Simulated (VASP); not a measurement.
Input of a VASP 6.6.1 run:

File INCAR:

```
PREC = Accurate
ENCUT = 500
EDIFF = 1E-6
ISMEAR = 0
SIGMA = 0.15
LREAL = F
LASPH = T
NELM = 120
ALGO = Normal
ISIF = 2
LWAVE = F
LCHARG = F
GGA = PE
NBANDS = 21
GGA_COMPAT = F
```

The input KPOINTS:

```
regular mesh
0
Gamma
  3 3 2
```

File POSCAR:

```
Al3Si2I
1.0
    3.9072500795      0.0000000000      0.0000000000
    0.0000000000      3.9072500795      0.0000000000
    0.0000000000      0.0000000000     10.0041487020
Al Si I
3 2 1
Direct
    0.5000000000      0.5000000000      0.2329465962
    0.5000000000      0.5000000000      0.7670534038
    0.5000000000      0.5000000000      0.5000000000
    0.0000000000      0.0000000000      0.0000000000
    0.5000000000      0.5000000000      0.0000000000
    0.0000000000      0.0000000000      0.5000000000
```

Potentials or basis: VASP PAW PBE potentials, release 64 (Al, Si, I).

Launch:

```sh
$ cat potpaw_PBE.64/Al/POTCAR potpaw_PBE.64/Si/POTCAR potpaw_PBE.64/I/POTCAR > POTCAR
$ mpirun -np 1 vasp_std > vasp.out
```

Predict the largest force.

0.005 eV/Å.

What does it give for the pressure?

0.1 GPa.

Forces on the atoms (eV/Å):
```
Al   0.000  0.000 -0.005
Al   0.000  0.000  0.005
Al   0.000  0.000  0.000
Si   0.000  0.000  0.000
Si   0.000  0.000  0.000
I    0.000  0.000  0.000
```

Caveat: the k points lie up to 0.54 Å⁻¹ apart.

Time and hardware: the PBE single point behind this (6 atoms in its input) took 41 s of wall time on one MPI rank of Intel Xeon 8481C. The host was shared with other jobs, which can slow a run.
